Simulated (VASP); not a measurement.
B3P2, 10 atoms in the cell. The structure is tetragonal, space group P4/mbm (No. 127). Conventional cell: a = 5.975 Å, b = 5.975 Å, c = 3.229 Å, α = 90.00°, β = 90.00°, γ = 90.00°. B (site symmetry 4/m) has 4 P at 2.13 Å within 2.8 Å. Within 2.1 Å of B (site symmetry m2m) lie 1 B at 1.61 Å and 2 P at 1.91 Å. Within 2.5 Å of P (site symmetry m2m) lie 4 B at 1.91 to 2.13 Å. The cell was generated, and may not be a known phase.

| Item | Value |
| --- | --- |
| Program | VASP 6.6.1 |
| Task | single point |
| Functional | PBE |
| Potentials or basis | VASP PAW PBE potentials, release 64 (B, P) |
| Cutoff | 500 eV |
| k mesh | 3 × 3 × 5 |
| Occupations | gaussian, width 0.2 eV |
| Spin | no spin polarisation |
| Dipole correction | no |
| Further INCAR settings | ALGO = Normal; EDIFF = 1e-06; NBANDS = 30 |

Potentials or basis: VASP PAW PBE potentials, release 64 (B, P).

Launch:

```sh
$ cat potpaw_PBE.64/B/POTCAR potpaw_PBE.64/P/POTCAR > POTCAR
$ mpirun -np 1 vasp_std > vasp.out
```

Hardware: 1 thread of Intel Xeon 8481C, on a shared host.

How long does it take, and how much memory?

Wall time 58 s on 1 thread of Intel Xeon 8481C, with other jobs on the host, peak memory 0.22 GiB. Counts: scf iterations 14, k points 9.
